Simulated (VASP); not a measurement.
**Si2AgRu2: single point with PBE**

The system is Si2AgRu2.

```
Ag Si Ru
1.0
     0.00038    3.86168   -0.00780
     3.87795    0.00038    0.00121
     1.93764    1.94081   -4.86832
Ag Si Ru
1 2 2
Direct
  0.01489 0.99593 0.01004
  0.38323 0.36941 0.23539
  0.61061 0.61636 0.76445
  0.73263 0.24499 0.52505
  0.25076 0.75451 0.50158
```

```
Program                : VASP 6.6.1
Task                   : single point
Functional             : PBE
Potentials or basis    : VASP PAW PBE potentials, release 64 (Ag, Si, Ru_pv)
Cutoff                 : 400 eV
k mesh                 : 4 × 4 × 3
Occupations            : gaussian, width 0.1 eV
Spin                   : no spin polarisation
Dipole correction      : no
Further INCAR settings : ALGO = Normal; EDIFF = 1e-06; NBANDS = 32
```

```json
{
  "Pressure": "16.1 GPa",
  "Largest force": "1.561 eV/Å",
  "Band gap on the k mesh": "zero (an odd number of electrons rules out a gap without spin polarisation)"
}
```

Forces on the atoms (eV/Å):
```
Ag  -0.092 -0.232  0.003
Si   0.871 -0.049 -0.379
Si   0.610  0.429 -1.112
Ru  -0.606  0.344  1.396
Ru  -0.783 -0.493  0.091
```

Stress tensor (GPa, compression positive):
```
22.57  0.02  0.71
 0.02 15.63 -1.09
 0.71 -1.09  9.96
```

Levels at points of the mesh, in eV from the Fermi level:
```
           k point  band 21  band 22  band 23  band 24  band 25  band 26  band 27  band 28
(0.00, 0.00, 0.00)    -0.52    -0.33     0.73     2.49     2.75     2.82     2.92     3.14
(0.50, 0.00, 0.00)    -1.46    -1.27    -1.12    -0.79     1.31     3.16     4.12     5.25
(0.00, 0.50, 0.00)    -1.53    -1.26    -1.11    -1.04     1.26     2.97     3.84     5.33
(0.50, 0.50, 0.00)    -1.64    -1.14    -0.89    -0.11     0.02     2.47     2.92     3.68
```

It took 58 s on 1 thread of Intel Xeon 8481C, on a shared host, peak memory 0.19 GiB.

Caveat: the k points lie up to 0.44 Å⁻¹ apart, too coarse for converged energies and pressures of a metal; forces of over 1 eV/Å act on the atoms, so gaps and moduli don't describe the material at rest.
